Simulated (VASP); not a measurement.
# SiNi2 (P6_3/mmc) in VASP: notebook

SiNi2 is run at these levels: PBE+D3(BJ); tasks: single point, relaxation of cell and atoms.

Everything below comes from runs of VASP 6.6.1. Logs are shortened: lines on timing, memory, paths and dates and some standing lists are left out, and cuts for length are marked.

**1. The cell of the first run**

The structure is hexagonal, space group P6_3/mmc (No. 194). The conventional cell has a = 3.871 Å, b = 3.871 Å, c = 4.917 Å, α = 90.00°, β = 90.00°, γ = 120.00°. Within 3.0 Å of Si (site symmetry -6m2) lie 11 Ni at 2.23 to 2.55 Å. Within 3.2 Å of Ni (site symmetry -3m) lie 8 Ni at 2.46 to 2.55 Å and 6 Si at 2.55 Å. Ni (site symmetry -6m2) has 5 Si at 2.23 to 2.46 Å and 6 Ni at 2.55 Å within 3.0 Å.

**2. Single point, PBE+D3(BJ)**

Contents of INCAR:

```
SYSTEM = SiNi2
  ALGO = Fast
  EDIFF = 1E-6
  ENCUT = 520
  GGA = PE
  ISIF = 2
  ISMEAR = 0
  IVDW = 12
  LASPH = .TRUE.
  LCHARG = .FALSE.
  LREAL = .FALSE.
  LWAVE = .FALSE.
  NBANDS = 33
  NELM = 80
  PREC = Accurate
  SIGMA = 0.1
```

Contents of KPOINTS:

```
k-points
0
G
  12 12 8
  0 0 0
```

Contents of POSCAR:

```
SiNi2
1.0
    3.8706864658      0.0000000000      0.0000000000
   -1.9353432329      3.3521128095      0.0000000000
    0.0000000000      0.0000000000      4.9170081711
Si Ni
2 4
Direct
    0.3333333333      0.6666666667      0.7500000000
    0.6666666667      0.3333333333      0.2500000000
    0.0000000000      0.0000000000      0.0000000000
    0.0000000000      0.0000000000      0.5000000000
    0.3333333333      0.6666666667      0.2500000000
    0.6666666667      0.3333333333      0.7500000000
```

Potentials or basis: VASP PAW PBE potentials, release 64 (Si, Ni).

Started as:

```
> cat potpaw_PBE.64/Si/POTCAR potpaw_PBE.64/Ni/POTCAR > POTCAR
> mpirun -np 1 vasp_std > vasp.out
```

OUTCAR:

```text
SYSTEM = SiNi2
   EDIFF = 1E-6
   ENCUT = 520
   GGA = PE
   ISIF = 2
   ISMEAR = 0
   IVDW = 12
   LASPH = .TRUE.
   LREAL = .FALSE.
   NELM = 80
   PREC = Accurate
 IVDW          = 12

 ion  position               nearest neighbor table
   1  0.333  0.667  0.750-   6 2.23   6 2.23   6 2.23   5 2.46   5 2.46   3 2.55   4 2.55   4 2.55
                             3 2.55   4 2.55   3 2.55
   2  0.667  0.333  0.250-   5 2.23   5 2.23   5 2.23   6 2.46   6 2.46   3 2.55   4 2.55   3 2.55
                             4 2.55   3 2.55   4 2.55
   3  0.000  0.000  0.000-   4 2.46   4 2.46   1 2.55   5 2.55   6 2.55   2 2.55   2 2.55   6 2.55
                             1 2.55   5 2.55   2 2.55   6 2.55   1 2.55   5 2.55
   4  0.000  0.000  0.500-   3 2.46   3 2.46   1 2.55   5 2.55   6 2.55   2 2.55   2 2.55   6 2.55
                             1 2.55   5 2.55   2 2.55   6 2.55   1 2.55   5 2.55
   5  0.333  0.667  0.250-   2 2.23   2 2.23   2 2.23   1 2.46   1 2.46   3 2.55   4 2.55   4 2.55
                             3 2.55   4 2.55   3 2.55
   6  0.667  0.333  0.750-   1 2.23   1 2.23   1 2.23   2 2.46   2 2.46   3 2.55   4 2.55   3 2.55
                             4 2.55   3 2.55   4 2.55

  LATTYP: Found a hexagonal cell.
 ALAT       =     3.8706864658
 C/A-ratio  =     1.2703194161

  Lattice vectors:

 A1 = (   3.8706864658,   0.0000000000,   0.0000000000)
 A2 = (  -1.9353432329,   3.3521128095,   0.0000000000)
 A3 = (   0.0000000000,   0.0000000000,   4.9170081711)

Analysis of symmetry for initial positions (statically):
=====================================================================
 Subroutine PRICEL returns:
 Original cell was already a primitive cell.

 Routine SETGRP: Setting up the symmetry group for a
 hexagonal supercell.

 Subroutine GETGRP returns: Found 24 space group operations
 (whereof 12 operations were pure point group operations)
 out of a pool of 24 trial point group operations.

The static configuration has the point symmetry D_3d.
 The point group associated with its full space group is D_6h.

Analysis of symmetry for dynamics (positions and initial velocities):
=====================================================================
 Subroutine PRICEL returns:
 Original cell was already a primitive cell.

 Routine SETGRP: Setting up the symmetry group for a
 hexagonal supercell.

 Subroutine GETGRP returns: Found 24 space group operations
 (whereof 12 operations were pure point group operations)
 out of a pool of 24 trial point group operations.

The dynamic configuration has the point symmetry D_3d.
 The point group associated with its full space group is D_6h.

 Subroutine INISYM returns: Found 24 space group operations
 (whereof 12 operations are pure point group operations),
[... 112 lines left out ...]
   POTIM  = 0.5000    time-step for ionic-motion
   TEBEG  =    0.0;   TEEND  =   0.0 temperature during run
   PSTRESS=    0.0 pullay stress
   NELECT =      48.0000    total number of electrons
   NUPDOWN=      -1.0000    fix difference up-down
   EMIN   =  10.00;   EMAX   =-10.00  energy-range for DOS
   EFERMI =   0.00;   METHOD = LEGACY
   ISMEAR =     0;   SIGMA  =   0.10  broadening in eV -4-tet -1-fermi 0-gaus
   EFERMI_NEDOS =   21; number of points for ismear=-14 and -15
   IALGO  =     68    algorithm
   IMIX   =      4    mixing-type and parameters
     AMIX     =   0.40;   BMIX     =  1.00
     AMIX_MAG =   1.60;   BMIX_MAG =  1.00
  volume/ion in A,a.u.               =      10.63        71.76
  Fermi-wavevector in a.u.,A,eV,Ry     =   1.488970  2.813746 30.164563  2.217033
  Thomas-Fermi vector in A             =   2.601938
   LORBIT       =      0    0 simple, 1 ext, 2 COOP (PROOUT), +10 PAW based schemes
   GGA     = PE    functional components
   LHFCALC =     F    Hartree Fock is set to
   AEXX    =    0.0000 exact exchange contribution
   IVDW    =    12    specifies the selected vdW correction
   LEPSILON=     F    determine dielectric tensor
   LRPA    =     F    only Hartree local field effects (RPA)
 non-spin polarized calculation
 RMM-DIIS sequential band-by-band and
 Gauss-broadening in eV      SIGMA  =   0.10
  energy-cutoff  :      520.00
  volume of cell :       63.80
 maximum number of plane-waves:      1740
 NGX is ok and might be reduce to    30

 number of electron      47.9999980 magnetization

 Free energy of the ion-electron system (eV)
  ---------------------------------------------------
  ext. energy  EPLUGINS =         0.00000000
  ---------------------------------------------------
  free energy    TOTEN  =       -35.71373047 eV

  energy without entropy =      -35.69642536  energy(sigma->0) =      -35.70507792

 E-fermi :  11.5247     XC(G=0): -13.0804

 val. band max:       11.5226328344   @ k =   0.3333   0.3333   0.2500
 cond. band min:      11.5269176208   @ k =   0.3333  -0.0000   0.2500
 fundamental gap:      0.0042847864
 Fermi energy:        11.5247488246

 k-point     1 :       0.0000    0.0000    0.0000
  band No.  band energies     occupation
      1      -1.2646      2.00000
      2       3.2336      2.00000
      3       4.9555      2.00000
      4       6.3287      2.00000
      5       6.3287      2.00000
      6       7.5038      2.00000
[... 853 lines left out ...]
     32      18.8366      0.00000
     33      19.9433      0.00000

 [... further k-points ...]

------------------------ aborting loop because EDIFF is reached ----------------------------------------

 Edisp (eV)   -3.06146

 E8    (eV) :    -1.3000

  FORCE on cell =-STRESS in cart. coord.  units (eV):
  Direction    XX          YY          ZZ          XY          YZ          ZX
  --------------------------------------------------------------------------------------
  -------------------------------------------------------------------------------------
  Total       0.08330     0.08330    -0.00996     0.00000    -0.00000     0.00000
  in kB       2.09196     2.09196    -0.25008     0.00000    -0.00000     0.00000
  external pressure =        1.31 kB  Pullay stress =        0.00 kB

 VOLUME and BASIS-vectors are now :
 -----------------------------------------------------------------------------
  energy-cutoff  :      520.00
  volume of cell :       63.80
      direct lattice vectors                 reciprocal lattice vectors
     3.870686466  0.000000000  0.000000000     0.258352106  0.149159658  0.000000000
    -1.935343233  3.352112809  0.000000000     0.000000000  0.298319316  0.000000000
     0.000000000  0.000000000  4.917008171     0.000000000  0.000000000  0.203375704

 POSITION                                       TOTAL-FORCE (eV/Angst)
 -----------------------------------------------------------------------------------
     -0.00000      2.23474      3.68776         0.000000     -0.000000      0.000000
      1.93534      1.11737      1.22925        -0.000000     -0.000000      0.000000
      0.00000      0.00000      0.00000        -0.000000      0.000000      0.000000
      0.00000      0.00000      2.45850        -0.000000      0.000000      0.000000
     -0.00000      2.23474      1.22925         0.000000      0.000000      0.000000
      1.93534      1.11737      3.68776        -0.000000      0.000000     -0.000000
 -----------------------------------------------------------------------------------
    total drift:                                0.000000     -0.000000      0.000000

  FREE ENERGIE OF THE ION-ELECTRON SYSTEM (eV)
  ---------------------------------------------------
  free  energy   TOTEN  =       -38.7751923060 eV

  energy  without entropy=      -38.7578871895  energy(sigma->0) =      -38.76653975
```

Wall time 5.2 min (1 thread of AMD EPYC 9755, shared host); peak memory 0.26 GiB.

Results:

| Property | Result |
| --- | --- |
| Free energy | -38.7752 eV |
| Pressure | 0.1 GPa |
| Band gap on the k mesh | zero (bands 24 and 25 overlap by 3.36 eV) |
| Dispersion energy per atom | -0.510 eV |

Spin polarisation is off, so any magnetic state and its effect on volume and gap are missing.

**3. Relaxation of cell and atoms, PBE+D3(BJ)**

This run uses another cell than the first one, of 11.03 Å³/atom.

Contents of INCAR:

```
PREC = Accurate ; ENCUT = 600
EDIFF = 1E-6 ; ISMEAR = 0
SIGMA = 0.1 ; LREAL = False
LASPH = True ; NELM = 60
ALGO = Fast ; ISIF = 3
LWAVE = False ; LCHARG = False
GGA = PE ; IVDW = 12
IBRION = 2 ; NSW = 70
EDIFFG = -0.005
```

Contents of KPOINTS:

```
Automatic mesh
0
Gamma
  12 12 8
```

POSCAR, as its differences from that of step 2:

```diff
@@ -2,5 +2,5 @@
 1.0
-    3.8706864658      0.0000000000      0.0000000000
-   -1.9353432329      3.3521128095      0.0000000000
-    0.0000000000      0.0000000000      4.9170081711
+    3.9119262937      0.0000000000      0.0000000000
+   -1.9559631469      3.3878275481      0.0000000000
+    0.0000000000      0.0000000000      4.9914522299
 Si Ni
```

Potentials or basis: VASP PAW PBE potentials, release 64 (Si, Ni).

Started as:

```
> cat potpaw_PBE.64/Si/POTCAR potpaw_PBE.64/Ni/POTCAR > POTCAR
> mpirun -np 1 vasp_std > vasp.out
```

OUTCAR:

```text
PREC = Accurate
   ENCUT = 600
   EDIFF = 1E-6
   ISMEAR = 0
   LREAL = False
   LASPH = True
   NELM = 60
   ISIF = 3
   GGA = PE
   IVDW = 12
   IBRION = 2
   NSW = 70
   EDIFFG = -0.005
 IVDW          = 12

 ion  position               nearest neighbor table
   1  0.333  0.667  0.750-   6 2.26   6 2.26   6 2.26   5 2.50   5 2.50   3 2.58   4 2.58   4 2.58
                             3 2.58   4 2.58   3 2.58
   2  0.667  0.333  0.250-   5 2.26   5 2.26   5 2.26   6 2.50   6 2.50   3 2.58   4 2.58   3 2.58
                             4 2.58   3 2.58   4 2.58
   3  0.000  0.000  0.000-   4 2.50   4 2.50   1 2.58   5 2.58   6 2.58   2 2.58   2 2.58   6 2.58
                             1 2.58   5 2.58   2 2.58   6 2.58   1 2.58   5 2.58
   4  0.000  0.000  0.500-   3 2.50   3 2.50   1 2.58   5 2.58   6 2.58   2 2.58   2 2.58   6 2.58
                             1 2.58   5 2.58   2 2.58   6 2.58   1 2.58   5 2.58
   5  0.333  0.667  0.250-   2 2.26   2 2.26   2 2.26   1 2.50   1 2.50   3 2.58   4 2.58   4 2.58
                             3 2.58   4 2.58   3 2.58
   6  0.667  0.333  0.750-   1 2.26   1 2.26   1 2.26   2 2.50   2 2.50   3 2.58   4 2.58   3 2.58
                             4 2.58   3 2.58   4 2.58

  LATTYP: Found a hexagonal cell.
 ALAT       =     3.9119262937
 C/A-ratio  =     1.2759576370

  Lattice vectors:

 A1 = (   3.9119262937,   0.0000000000,   0.0000000000)
 A2 = (  -1.9559631469,   3.3878275481,   0.0000000000)
 A3 = (   0.0000000000,   0.0000000000,   4.9914522299)

Analysis of symmetry for initial positions (statically):
[... 186 lines left out ...]
  energy without entropy =      -35.75093564  energy(sigma->0) =      -35.75999139

------------------------ aborting loop because EDIFF is reached ----------------------------------------

 Edisp (eV)   -2.94973

 E8    (eV) :    -1.2518
[... 117 lines left out ...]
  FREE ENERGIE OF THE ION-ELECTRON SYSTEM (eV)
  ---------------------------------------------------
  free  energy   TOTEN  =       -38.7743369830 eV

  energy  without entropy=      -38.7570049182  energy(sigma->0) =      -38.76567095

[... ionic steps 4 to 9 ...]

--------------------------------------- Ionic step       10  -------------------------------------------

 number of electron      47.9999988 magnetization

------------------------ aborting loop because EDIFF is reached ----------------------------------------
[... 83 lines left out ...]
--------------------------------------- Ionic step       12  -------------------------------------------

 number of electron      47.9999988 magnetization

 Free energy of the ion-electron system (eV)
  ---------------------------------------------------
  ext. energy  EPLUGINS =         0.00000000
  ---------------------------------------------------
  free energy    TOTEN  =       -35.71266121 eV

  energy without entropy =      -35.69536640  energy(sigma->0) =      -35.70401381

 E-fermi :  11.5312     XC(G=0): -13.0825

 val. band max:       11.5280850332   @ k =   0.3333   0.3333   0.2500
 cond. band min:      11.5323297387   @ k =   0.3333   0.0000   0.2500
 fundamental gap:      0.0042447055
 Fermi energy:        11.5312068602

 k-point     1 :       0.0000    0.0000    0.0000
  band No.  band energies     occupation
      1      -1.2622      2.00000
      2       3.2432      2.00000
      3       4.9625      2.00000
      4       6.3327      2.00000
      5       6.3327      2.00000
      6       7.5093      2.00000
[... 733 lines left out ...]
     27      14.2310      0.00000
     28      14.7765      0.00000

 [... further k-points ...]

------------------------ aborting loop because EDIFF is reached ----------------------------------------

 Edisp (eV)   -3.06268

 E8    (eV) :    -1.3006
[... 29 lines left out ...]
  FREE ENERGIE OF THE ION-ELECTRON SYSTEM (eV)
  ---------------------------------------------------
  free  energy   TOTEN  =       -38.7753449112 eV

  energy  without entropy=      -38.7580501022  energy(sigma->0) =      -38.76669751

 reached required accuracy - stopping structural energy minimisation
```

OSZICAR:

```text
N       E                     dE             d eps       ncg     rms          rms(c)
DAV:   1     0.338538798618E+03    0.33854E+03   -0.23690E+04  5328   0.245E+03
DAV:   2    -0.131130846088E+02   -0.35165E+03   -0.34246E+03  5320   0.440E+02
DAV:   3    -0.396262563764E+02   -0.26513E+02   -0.24759E+02  5660   0.149E+02
DAV:   4    -0.407734160566E+02   -0.11472E+01   -0.11294E+01  6516   0.279E+01
[... 115 lines left out ...]
       N       E                     dE             d eps       ncg     rms          rms(c)
DAV:   1    -0.357126659126E+02    0.25457E-03   -0.62420E-05  5420   0.111E-01    0.201E-02
RMM:   2    -0.357126652123E+02    0.70030E-06   -0.71220E-05  5314   0.926E-02    0.150E-02
RMM:   3    -0.357126620286E+02    0.31837E-05   -0.18741E-05  4966   0.574E-02    0.103E-02
RMM:   4    -0.357126612097E+02    0.81891E-06   -0.17241E-06  2780   0.159E-02
  12 F= -.38775345E+02 E0= -.38766698E+02  d E =-.339105E-04
```

CONTCAR:

```text
SiNi2
   1.00000000000000
     3.8713494692200081    0.0000000000006011    0.0000000000000000
    -1.9356747346589649    3.3526869872943910   -0.0000000000000000
    -0.0000000000000000    0.0000000000000000    4.9134061359425063
  Si              Ni
     2     4
Direct
     0.3333333332999970    0.6666666667000030    0.7500000000000000
     0.6666666667000030    0.3333333332999970    0.2500000000000000
     0.0000000000000000    0.0000000000000000    0.0000000000000000
     0.0000000000000000    0.0000000000000000    0.5000000000000000
     0.3333333332999970    0.6666666667000030    0.2500000000000000
     0.6666666667000030    0.3333333332999970    0.7500000000000000

  0.00000000E+00  0.00000000E+00  0.00000000E+00
  0.00000000E+00  0.00000000E+00  0.00000000E+00
  0.00000000E+00  0.00000000E+00  0.00000000E+00
  0.00000000E+00  0.00000000E+00  0.00000000E+00
  0.00000000E+00  0.00000000E+00  0.00000000E+00
  0.00000000E+00  0.00000000E+00  0.00000000E+00
```

It took 23 min on 1 thread of AMD EPYC 9755, shared host; peak memory 0.31 GiB.

What came out:

```
Free energy                           : -38.7753 eV
Relaxed volume                        : 10.63 Å³/atom
Relaxed cell                          : a = 3.871 Å, b = 3.871 Å, c = 4.913 Å, α = 90.00°, β = 90.00°, γ = 120.00°
Space group after relaxing (to 0.1 Å) : P6_3/mmc (No. 194)
Energy gained by relaxing             : 9.4 meV/atom
Ionic steps                           : 12
Pressure after relaxing               : 0.0 GPa
Band gap on the k mesh                : zero (bands 24 and 25 overlap by 3.35 eV)
Dispersion energy per atom            : -0.510 eV
```

The path:
```
step  energy change (eV)  largest force (eV/Å)  pressure (GPa)  volume (Å³)
   1              0.0000                0.0000           -7.34        66.15
   2              0.0104                0.0000            9.32        61.44
   3             -0.0556                0.0000            0.17        63.82
   4             -0.0555                0.0000           -0.11        63.87
   5             -0.0565                0.0000           -0.17        63.84
   6             -0.0565                0.0000           -0.18        63.83
   7             -0.0565                0.0000           -0.19        63.83
   8             -0.0565                0.0000            0.32        63.72
   9             -0.0566                0.0000            0.09        63.77
  10             -0.0566                0.0000           -0.09        63.79
  11             -0.0566                0.0000           -0.08        63.78
  12             -0.0566                0.0000            0.02        63.77
```

Final structure:
```cif
data_structure
_symmetry_space_group_name_H-M 'P 1'
_symmetry_Int_Tables_number 1
_cell_length_a 3.8713
_cell_length_b 3.8713
_cell_length_c 4.9134
_cell_angle_alpha 90.000
_cell_angle_beta 90.000
_cell_angle_gamma 120.000
_cell_volume 63.77
loop_
_atom_site_label
_atom_site_type_symbol
_atom_site_fract_x
_atom_site_fract_y
_atom_site_fract_z
_atom_site_occupancy
Si1 Si 0.33333 0.66667 0.75000 1
Si2 Si 0.66667 0.33333 0.25000 1
Ni1 Ni 0.00000 0.00000 0.00000 1
Ni2 Ni 0.00000 0.00000 0.50000 1
Ni3 Ni 0.33333 0.66667 0.25000 1
Ni4 Ni 0.66667 0.33333 0.75000 1
```
